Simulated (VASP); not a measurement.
Set up this calculation in VASP 6.6.1, as the native input.

* Task: single point
* Functional: PBE
* Potentials or basis: VASP PAW PBE potentials, release 64 (Pd, Al)
* Cutoff: 500 eV
* k mesh: 6 × 6 × 6
* Occupations: methfessel-paxton, width 0.05 eV
* Spin: no spin polarisation
* Dipole correction: no
* Further INCAR settings: ALGO = Normal; EDIFF = 1e-06; NBANDS = 18

The structure of Al3Pd lies in POSCAR:

```
Al3Pd
1.0
    3.9886457967      0.0000000000      0.0000000000
    0.0000000000      3.9886457967      0.0000000000
    0.0000000000      0.0000000000      3.9886457967
Pd Al
1 3
Direct
    0.0000000000      0.0000000000      0.0000000000
    0.0000000000      0.5000000000      0.5000000000
    0.5000000000      0.0000000000      0.5000000000
    0.5000000000      0.5000000000      0.0000000000
```

These files were run (other wordings do the same):

INCAR

```
SYSTEM = Al3Pd
  PREC = Accurate
  ENCUT = 500
  EDIFF = 1E-6
  ISMEAR = 1
  SIGMA = 0.05
  LREAL = .FALSE.
  LASPH = .TRUE.
  NELM = 120
  ALGO = Normal
  ISIF = 2
  LWAVE = .FALSE.
  LCHARG = .FALSE.
  GGA = PE
  NBANDS = 18
  GGA_COMPAT = .FALSE.
```

KPOINTS

```
Automatic mesh
0
G
  6 6 6
  0 0 0
```

Potentials or basis: VASP PAW PBE potentials, release 64 (Pd, Al).

Command:

```sh
$ cat potpaw_PBE.64/Pd/POTCAR potpaw_PBE.64/Al/POTCAR > POTCAR
$ mpirun -np 1 vasp_std > vasp.out
```

Results of the run:

```
Pressure               : -2.1 GPa
Band gap on the k mesh : zero (an odd number of electrons rules out a gap without spin polarisation)
```

Wall time 17 s on 1 thread of Intel Xeon 8481C, on a shared host, peak memory 0.17 GiB.
